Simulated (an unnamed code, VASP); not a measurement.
# MgSnN in VASP and in the unnamed code

File INCAR:

```
PREC = Accurate
ENCUT = 600
EDIFF = 1E-6
ISMEAR = 0
SIGMA = 0.2
LREAL = F
LASPH = T
NELM = 120
ALGO = Normal
ISIF = 2
LWAVE = F
LCHARG = T
GGA = PE
LELF = T
LVHAR = T
NBANDS = 30
GGA_COMPAT = F
```

KPOINTS

```
regular mesh
0
Gamma
  6 6 2
```

File POSCAR:

```
MgSnN
1.0
    3.5502404532      0.0000000000      0.0000000000
   -1.7751202266      3.0745984220      0.0000000000
    0.0000000000      0.0000000000      9.6359517693
Mg Sn N
2 2 2
Direct
    1.0000000000      0.0000000000      0.2500000000
    0.0000000000      0.0000000000      0.7500000000
    0.6666666667      0.3333333333      0.0000000000
    0.6666666667      0.3333333333      0.5000000000
    0.6666666667      0.3333333333      0.2500000000
    0.6666666667      0.3333333333      0.7500000000
```

Input for the unnamed code:

```yaml
crystal:
  lattice:
    - [3.5502404532, 0.0, 0.0]
    - [-1.7751202266, 3.074598422, 0.0]
    - [0.0, 0.0, 9.6359517693]
  atoms:
    - { symbol: Mg, position: [1.0, 0.0, 0.25] }
    - { symbol: Mg, position: [0.0, 0.0, 0.75] }
    - { symbol: Sn, position: [0.6666666667, 0.3333333333, 0.0] }
    - { symbol: Sn, position: [0.6666666667, 0.3333333333, 0.5] }
    - { symbol: "N", position: [0.6666666667, 0.3333333333, 0.25] }
    - { symbol: "N", position: [0.6666666667, 0.3333333333, 0.75] }
basis:
  ecutwfc: 420
kpoints:
  mp_grid: { grid: [6, 6, 2] }
hamiltonian:
  xc: pbe
scf:
  occupations: { method: gaussian, width: 0.2 }
  lower_state_search: "off"
output:
  forces: true
  stress: true
  eigenvalues: true
```

Alike in both runs: task single point; functional PBE; k mesh 6 × 6 × 2; occupations gaussian, width 0.2 eV; no spin polarisation.

|  | VASP | unnamed code |
| --- | --- | --- |
| version | VASP 6.6.1 | unnamed code |
| potentials or method | VASP PAW PBE potentials, release 64 (Mg, Sn_d, N), cutoff 600 eV | scalar-relativistic, plane waves, PAW |
| valence electrons in the cell | 42 | 58 |

```csv
,VASP,unnamed code,unnamed code less VASP
gap on the k mesh at the Fermi level (eV),none,none,-
pressure (GPa),0.1,0.2,+0.14
"traceless stress, the component that is largest in VASP (GPa)",0.46,0.37,-0.092
```

A gap of «none» marks a metal or a gap that the smearing closes. VASP's potentials hold 42 valence electrons a cell and the unnamed code's 58, so a difference there can come from the potentials and not from the codes.

Time and hardware:

|  | VASP | unnamed code |
| --- | --- | --- |
| wall time | not given | 3.9 s |
| run on | 1 core | 1 thread |
| processor | Intel Xeon 8259CL | Arm Neoverse V2 |
| launch command | `mpirun -np 1 vasp_std > vasp.out` | `dft run input.yaml --threads 1 --pin off --max-ram 2560MiB --backend cpu --events-out ev --progress --plain --runs-dir out` |

Each run was timed once on a shared host, so it is rough. A time includes anything else that the run computed. The unnamed code was a development build. These times show the scale of the cost.
